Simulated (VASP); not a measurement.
Input of a VASP 6.6.1 run:

File INCAR:

```
ALGO     = Normal         # electronic algorithm
EDIFF    = 1E-6           # SCF threshold, eV
ENCUT    = 400            # plane-wave cutoff, eV
GGA      = CA             # functional
GGA_COMPAT= False        
ISIF     = 2              # what is computed and relaxed
ISMEAR   = 0              # smearing method
ISPIN    = 2              # spin polarisation
ISYM     = 0            
LASPH    = True           # aspherical terms in the spheres
LCHARG   = False          # write CHGCAR
LORBIT   = 11             # projections on sites
LREAL    = False          # projectors in reciprocal space
LWAVE    = False          # write WAVECAR
MAGMOM   = 1              # initial moments
NBANDS   = 14             # bands
NELM     = 200            # most SCF steps
NELMDL   = -8           
PREC     = Accurate       # precision mode
SIGMA    = 0.005          # smearing width, eV
```

The input KPOINTS:

```
k-points
0
Gamma
  1 1 1
```

POSCAR

```
Rb
1.0
   15.0000000000      0.0000000000      0.0000000000
    0.0000000000     15.5000000000      0.0000000000
    0.0000000000      0.0000000000     16.0000000000
Rb
1
Direct
    0.5000000000      0.5000000000      0.5000000000
```

Potentials or basis: VASP PAW LDA potentials, release 64 (Rb_sv).

Run with:

```bash
$ cat potpaw_LDA.64/Rb_sv/POTCAR > POTCAR
$ mpirun -np 1 vasp_gam > vasp.out
```

(1) What does it give for the gap between the frontier levels?

(2) What does it give for the site moments?

(3) Predict the net moment.

## Answers

(1) 0.60 eV.

(2) Rb +0.05 μB.

(3) 1.00 μB per cell.

Timing: the LDA single point behind this took 3.4 min of wall time on one MPI rank of Intel Xeon 8481C. The host was shared with other jobs.
